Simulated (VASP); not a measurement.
## Hf6SiO16 (a cell with a defect): single point with PBE

Hf6SiO16 (a cell with a defect):

```xyz
23
Lattice="0.0000 5.0697 5.1017 5.2943 0.0000 5.1017 5.2943 5.0697 0.0000" Properties=species:S:1:pos:R:3 pbc="T T T"
Hf    0.1440    1.2454    1.2562
Hf    7.7694    6.3782    8.9167
Hf    2.7640    3.5149    1.4194
Hf    2.9229    3.7247    6.3757
Hf    5.1160    3.4752    3.6515
Hf   10.4472    8.7358    8.8261
Si    7.1850    6.1258    4.5431
O     1.9681    0.3931    1.4437
O     7.2577    5.2113    7.2186
O     5.8553    5.4082    4.1153
O     5.8265    5.4254    9.5196
O     3.7465    2.3851    2.7162
O     9.1973    7.1091    7.6087
O     4.3287    2.6098    5.2975
O     3.9139    7.6961    4.9243
O     6.7306    2.7026    5.0557
O     6.9114    7.6177    5.0235
O     1.1026    2.6509    2.4883
O     6.7741    8.0037    7.6703
O     4.6202    4.5544    1.8298
O     4.4065    4.5997    7.3141
O     8.4291    5.2024    4.7738
O     3.3625    4.6985    4.4277
```

- Program: VASP 6.6.1
- Task: single point
- Functional: PBE
- Potentials or basis: VASP PAW PBE potentials, release 64 (Hf_pv, Si, O)
- Cutoff: 520 eV
- k mesh: 1 × 1 × 1
- Occupations: fermi-dirac, width 0.01 eV
- Spin: no spin polarisation

```yaml
Largest_force: 0.260 eV/Å
```

Forces on the atoms (eV/Å):
```
Hf  -0.014 -0.005  0.023
Hf   0.012 -0.041 -0.005
Hf   0.020 -0.006  0.059
Hf   0.032 -0.012 -0.041
Hf  -0.118  0.072 -0.004
Hf   0.006 -0.026 -0.045
Si  -0.014  0.177  0.129
O   -0.050 -0.035 -0.058
O    0.078 -0.068 -0.005
O   -0.032 -0.237 -0.100
O    0.048  0.015  0.015
O    0.032  0.143 -0.007
O    0.011  0.005  0.020
O    0.038  0.032  0.070
O   -0.060  0.032 -0.013
O   -0.011 -0.005 -0.033
O   -0.004  0.151  0.033
O   -0.030  0.048 -0.084
O    0.035  0.013  0.056
O    0.006  0.047  0.017
O   -0.066 -0.117  0.006
O    0.061 -0.195 -0.020
O    0.018  0.013 -0.013
```

Levels at points of the mesh, in eV from the Fermi level:
```csv
k point,band 79,band 80,band 81,band 82,band 83,band 84,band 85,band 86
"(0.00, 0.00, 0.00)",-0.72,-0.59,-0.38,-0.25,3.66,4.12,4.28,4.60
```

Run time: 92 s on 1 thread of Intel(R) Xeon(R) Processor (Emerald Rapids) (shared host), peak memory 0.39 GiB.

Caveat: the k points lie up to 1.06 Å⁻¹ apart, too coarse for converged energies, forces and pressures; the cell carries a net charge on a neutralising background, which shifts energy and pressure; the cell is charged against a uniform background, so pressure and absolute levels hang on convention; spin-orbit coupling is left out, which moves the levels of the heavy elements.
